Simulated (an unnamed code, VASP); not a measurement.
**Ta2C: VASP beside the unnamed code**

```
CELL_PARAMETERS angstrom
3.10721 0.00000 0.00000
-1.55360 2.69092 0.00000
0.00000 0.00000 4.94312
ATOMIC_POSITIONS crystal
Ta 0.33333 0.66667 0.25474
Ta 0.66667 0.33333 0.74526
C 0.00000 0.00000 0.00000
```

Alike in both runs: functional r2SCAN; k mesh 6 × 6 × 4; occupations gaussian, width 0.1 eV; no spin polarisation.

The unnamed code relaxed the structure, and its values are those at the end. VASP's run is a single point on that final structure, the one shown.

|  | VASP | unnamed code |
| --- | --- | --- |
| version | VASP 6.6.1 | unnamed code |
| potentials or method | VASP PAW PBE potentials, release 64 (Ta_pv, C) | scalar-relativistic, plane waves, PAW |
| plane-wave cutoff (eV) | 520 | 500 |
| valence electrons in the cell | 26 | 30 |

VASP gave:

| Quantity | Value |
| --- | --- |
| gap on the k mesh at the Fermi level (eV) | none |
| pressure (GPa) | 0.8 |
| rms of the force components (eV/Å) | 0.021 |

Task: Which values does the unnamed code return?

Result: gap on the k mesh at the Fermi level (eV): none; pressure (GPa): 0.0; rms of the force components (eV/Å): 0.000.

VASP's potentials were made for PBE, not for r2SCAN. A gap of «none» marks a metal or a gap that the smearing closes. VASP's potentials hold 26 valence electrons a cell and the unnamed code's 30, so a difference there can come from the potentials and not from the codes.

The k mesh is coarse, so the values compare programs but aren't converged. Spin-orbit coupling is off throughout.

Time and hardware:

- unnamed code: 18 s of wall time on 1 thread of an Arm Neoverse V1, started by `dft run input.yaml --threads 1 --pin off --max-ram 3072MiB --backend cpu --events-out ev --progress --plain --runs-dir out`.

Each run was timed once on a shared host, so it is rough. The unnamed code's time covers its whole relaxation, of 5 steps. The unnamed code was a development build.
